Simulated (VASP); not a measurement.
# SnO (P1) in VASP: a series of runs, part 2 of 2

VASP 6.6.1. The steps go on from the part before.

### Step 3. Single point, PBEsol+D3(BJ) (atom 3 (O) moved by (-0.600, +0.300) A along [1 1 0] and z)

The input, INCAR:

```
SYSTEM = SnO
PREC = Accurate
ENCUT = 600
EDIFF = 1E-6
ISMEAR = 0
SIGMA = 0.05
LREAL = .False.
LASPH = .True.
NELM = 120
ALGO = Normal
ISIF = 2
LWAVE = .False.
LCHARG = .True.
GGA = PS
IVDW = 12
LELF = .True.
LVHAR = .True.
NBANDS = 28
GGA_COMPAT = .False.
```

The input, KPOINTS:

```
Automatic mesh
0
Gamma
  8 6 6
  0 0 0
```

The input, POSCAR:

```
SnO
1.0
    3.3550050000      0.0000000000      0.0000000000
    0.0000000000      5.6741040000      0.0000000000
    0.0000000000      0.0000000000      4.2219700000
Sn O
2 2
Direct
    0.0000000000      0.2319090000      0.5131440000
    0.5000000000      0.7680910000      0.0131440000
   -0.1264570600      0.8164780063      0.8079138763
    0.5000000000      0.1087500000      0.2368570000
```

Potentials or basis: VASP PAW PBE potentials, release 64 (Sn_d, O).

Run with:

```sh
cat potpaw_PBE.64/Sn_d/POTCAR potpaw_PBE.64/O/POTCAR > POTCAR
mpirun -np 1 vasp_std > vasp.out
```

Run time: 7.8 min. Hardware: 1 thread of Oxide Virtual Turin-like, shared host; peak memory 0.43 GiB.

Results (log left out):

```yaml
Free_energy: -19.9427 eV
Pressure: 20.1 GPa
Largest_force: 23.276 eV/Å
Band_gap_on_the_k_mesh: 0.86 eV (least direct gap 1.03 eV)
Dispersion_energy_per_atom: -0.188 eV
```

Forces in eV/Å, atoms in the order of the input:
```
Sn   -0.090  -0.079  -0.217
Sn  -17.862  -5.413  13.431
O    18.191   5.268 -13.532
O    -0.238   0.224   0.319
```

Stress tensor (GPa, compression positive):
```
 41.13   7.93 -30.51
  7.93  -0.07  -5.85
-30.51  -5.85  19.38
```

Levels at points of the mesh, in eV from the valence-band top:
```
           k point  band 16  band 17  band 18  band 19  band 20  band 21  band 22  band 23  band 24  band 25
(0.00, 0.00, 0.00)    -4.51    -3.88    -3.80    -3.17    -0.62     1.61     2.55     4.51     5.52     7.16
(0.50, 0.00, 0.00)    -4.81    -3.68    -3.35    -1.95    -0.75     1.54     2.94     3.52     5.08     5.40
(0.00, 0.50, 0.00)    -4.64    -4.14    -3.83    -2.53    -1.45     2.08     3.27     3.40     4.77     6.99
(0.50, 0.50, 0.00)    -4.68    -3.67    -3.41    -1.98    -0.23     1.06     1.60     5.27     5.79     6.12
(0.00, 0.00, 0.50)    -4.35    -4.03    -3.88    -2.07    -1.26     1.64     1.92     3.15     4.85     6.98
(0.50, 0.00, 0.50)    -4.99    -3.86    -3.54    -2.47    -0.59     1.47     1.73     4.34     4.96     5.26
(0.00, 0.50, 0.50)    -4.14    -3.87    -3.42    -2.55    -0.81     0.86     1.39     4.16     5.83     6.97
(0.50, 0.50, 0.50)    -5.14    -4.13    -3.70    -1.89    -0.09     1.84     2.08     3.74     3.91     5.10
```

Caveat: the cell differs from its parent crystal (atom 3 (O) moved by (-0.600, +0.300) A along [1 1 0] and z); the stress differs along the axes, from -0 to 41 GPa; the PAW data sets were made with another functional, which shifts forces and pressure a little; spin-orbit coupling is left out, which moves the levels of the heavy elements. A k mesh can miss the band edges.

### Step 4. Single point, PBEsol+D3(BJ) (atom 3 (O) moved by (-0.300, -0.600) A along [1 1 0] and z)

The input, INCAR:

```
  PREC = Accurate
  ENCUT = 600
  EDIFF = 1E-6
  ISMEAR = 0
  SIGMA = 0.05
  LREAL = F
  LASPH = T
  NELM = 120
  ALGO = Normal
  ISIF = 2
  LWAVE = F
  LCHARG = F
  GGA = PS
  IVDW = 12
  NBANDS = 28
  GGA_COMPAT = F
```

The input, KPOINTS:

```
Automatic mesh
0
Gamma
  8 6 6
```

POSCAR, as its differences from that of step 3:

```diff
@@ -10,3 +10,3 @@
     0.5000000000      0.7680910000      0.0131440000
-   -0.1264570600      0.8164780063      0.8079138763
+   -0.0632285300      0.8538640031      0.5947432474
     0.5000000000      0.1087500000      0.2368570000
```

Run with:

```sh
cat potpaw_PBE.64/Sn_d/POTCAR potpaw_PBE.64/O/POTCAR > POTCAR
mpirun -np 1 vasp_std > vasp.out
```

Wall time 7.8 min (1 thread of Oxide Virtual Turin-like, shared host); peak memory 0.43 GiB.

It converged, with:

- Free energy: -23.6441 eV
- Pressure: -7.7 GPa
- Largest force: 2.237 eV/Å
- Band gap on the k mesh: 1.06 eV (least direct gap 1.30 eV)
- Dispersion energy per atom: -0.187 eV

Forces on the atoms (eV/Å):
```
Sn  -0.117 -1.335 -0.365
Sn   0.211  0.389 -0.900
O    0.288  0.352  2.190
O   -0.382  0.595 -0.925
```

Stress tensor (GPa, compression positive):
```
 -5.29  -1.94   1.23
 -1.94  -6.31  -3.22
  1.23  -3.22 -11.45
```

Levels at points of the mesh, in eV from the valence-band top:
| k point | band 17 | band 18 | band 19 | band 20 | band 21 | band 22 | band 23 | band 24 |
| --- | --- | --- | --- | --- | --- | --- | --- | --- |
| (0.00, 0.00, 0.00) | -3.03 | -1.87 | -1.08 | -0.09 | 3.09 | 3.75 | 6.02 | 6.52 |
| (0.50, 0.00, 0.00) | -2.22 | -1.96 | -0.84 | -0.38 | 1.17 | 2.75 | 4.54 | 5.23 |
| (0.00, 0.50, 0.00) | -3.06 | -1.65 | -1.25 | -0.43 | 3.07 | 4.39 | 4.73 | 5.84 |
| (0.50, 0.50, 0.00) | -2.32 | -1.68 | -0.62 | -0.35 | 1.30 | 1.58 | 5.26 | 5.35 |
| (0.00, 0.00, 0.50) | -2.58 | -1.44 | -1.09 | -0.48 | 2.45 | 3.17 | 4.82 | 5.84 |
| (0.50, 0.00, 0.50) | -2.83 | -2.13 | -1.04 | -0.96 | 2.28 | 2.68 | 4.14 | 5.26 |
| (0.00, 0.50, 0.50) | -1.98 | -1.24 | -0.93 | -0.81 | 1.94 | 2.38 | 5.64 | 6.76 |
| (0.50, 0.50, 0.50) | -3.10 | -2.32 | -0.44 | -0.09 | 2.10 | 2.89 | 3.74 | 4.67 |

Caveat: the cell differs from its parent crystal (atom 3 (O) moved by (-0.300, -0.600) A along [1 1 0] and z); the stress differs along the axes, from -11 to -5 GPa; the PAW data sets were made with another functional, which shifts forces and pressure a little; spin-orbit coupling is left out, which moves the levels of the heavy elements.

### Step 5. Single point, PBEsol+D3(BJ) (atom 3 (O) moved by (-0.300, +0.000) A along [1 1 0] and z)

The input, INCAR:

```
  PREC = Accurate
  ENCUT = 600
  EDIFF = 1E-6
  ISMEAR = 0
  SIGMA = 0.05
  LREAL = False
  LASPH = True
  NELM = 120
  ALGO = Normal
  ISIF = 2
  LWAVE = False
  LCHARG = False
  GGA = PS
  IVDW = 12
  NBANDS = 28
  GGA_COMPAT = False
```

The input, KPOINTS:

```
regular mesh
0
Gamma
  8 6 6
```

POSCAR, as its differences from that of step 4:

```diff
@@ -10,3 +10,3 @@
     0.5000000000      0.7680910000      0.0131440000
-   -0.0632285300      0.8538640031      0.5947432474
+   -0.0632285300      0.8538640031      0.7368570000
     0.5000000000      0.1087500000      0.2368570000
```

Potentials or basis: VASP PAW PBE potentials, release 64 (Sn_d, O).

Run with:

```sh
cat potpaw_PBE.64/Sn_d/POTCAR potpaw_PBE.64/O/POTCAR > POTCAR
mpirun -np 1 vasp_std > vasp.out
```

OUTCAR:

```text
PREC = Accurate
   ENCUT = 600
   EDIFF = 1E-6
   ISMEAR = 0
   LREAL = False
   LASPH = True
   NELM = 120
   ISIF = 2
   GGA = PS
   IVDW = 12
 IVDW          = 12

 ion  position               nearest neighbor table
   1  0.000  0.232  0.513-   4 2.16   4 2.16   3 2.35
   2  0.500  0.768  0.013-   3 1.94   4 2.15   3 2.27
   3  0.937  0.854  0.737-   2 1.94   2 2.27   1 2.35
   4  0.500  0.109  0.237-   2 2.15   1 2.16   1 2.16

  LATTYP: Found a simple orthorhombic cell.
 ALAT       =     3.3550050000
 B/A-ratio  =     1.2584094510
[... 944 lines left out ...]

  FORCE on cell =-STRESS in cart. coord.  units (eV):
  Direction    XX          YY          ZZ          XY          YZ          ZX
  --------------------------------------------------------------------------------------
  -------------------------------------------------------------------------------------
  Total      -0.78408    -2.34546    -0.69337     0.18171    -0.35610    -1.91988
  in kB     -15.63030   -46.75560   -13.82203     3.62235    -7.09865   -38.27189
  external pressure =      -25.40 kB  Pullay stress =        0.00 kB

 VOLUME and BASIS-vectors are now :
 -----------------------------------------------------------------------------
  energy-cutoff  :      600.00
  volume of cell :       80.37
      direct lattice vectors                 reciprocal lattice vectors
     3.355005000  0.000000000  0.000000000     0.298062149  0.000000000  0.000000000
     0.000000000  5.674104000  0.000000000     0.000000000  0.176239279  0.000000000
     0.000000000  0.000000000  4.221970000     0.000000000  0.000000000  0.236856254

 POSITION                                       TOTAL-FORCE (eV/Angst)
 -----------------------------------------------------------------------------------
      0.00000      1.31588      2.16648        -0.154681     -0.772710      0.019691
      1.67750      4.35823      0.05549        -1.780078     -0.882084      1.335881
      3.14287      4.84491      3.11099         2.152694      1.639040     -1.369409
      1.67750      0.61706      1.00000        -0.217936      0.015754      0.013837
 -----------------------------------------------------------------------------------
    total drift:                                0.000099      0.000093     -0.000599

  FREE ENERGIE OF THE ION-ELECTRON SYSTEM (eV)
  ---------------------------------------------------
  free  energy   TOTEN  =       -24.1558917462 eV

  energy  without entropy=      -24.1558917462  energy(sigma->0) =      -24.15589175
```

It took 8.9 min on 1 thread of Oxide Virtual Turin-like, shared host; peak memory 0.43 GiB.

Results:

* Free energy: -24.1559 eV
* Pressure: -2.5 GPa
* Largest force: 3.032 eV/Å
* Band gap on the k mesh: 1.45 eV (least direct gap 1.69 eV)
* Dispersion energy per atom: -0.187 eV

Forces in eV/Å, atoms in the order of the input:
```
Sn  -0.155 -0.773  0.020
Sn  -1.780 -0.882  1.336
O    2.153  1.639 -1.369
O   -0.218  0.016  0.014
```

Caveat: the cell differs from its parent crystal (atom 3 (O) moved by (-0.300, +0.000) A along [1 1 0] and z); the PAW data sets were made with another functional, which shifts forces and pressure a little; spin-orbit coupling is left out, which moves the levels of the heavy elements. A k mesh can miss the band edges.

### Step 6. Overview

| cell | gap on the mesh (eV) | pressure (GPa) | largest force (eV/Å) |
| --- | --- | --- | --- |
| as given, atomic positions A | 1.08 | -7.6 | 2.04 |
| as given, atomic positions B | 0.86 | 20.1 | 23.28 |
| as given, atomic positions C | 1.06 | -7.7 | 2.24 |
| as given, atomic positions D | 1.45 | -2.5 | 3.03 |

Alike in all rows: task single point; level PBEsol+D3(BJ); potentials or basis VASP PAW PBE potentials, release 64 (Sn_d, O); no spin polarisation; k mesh 8 × 6 × 6; cutoff (eV) 600; smearing gaussian 0.05 eV.

Caveats: the PAW data sets were made with another functional, which shifts forces and pressure a little; spin-orbit coupling is left out, which moves the levels of the heavy elements; the stress differs along the axes, from -11 to -5 GPa (at least some runs); the stress differs along the axes, from -0 to 41 GPa (at least some runs).

Absolute energies hang on the potentials; compare differences alone.
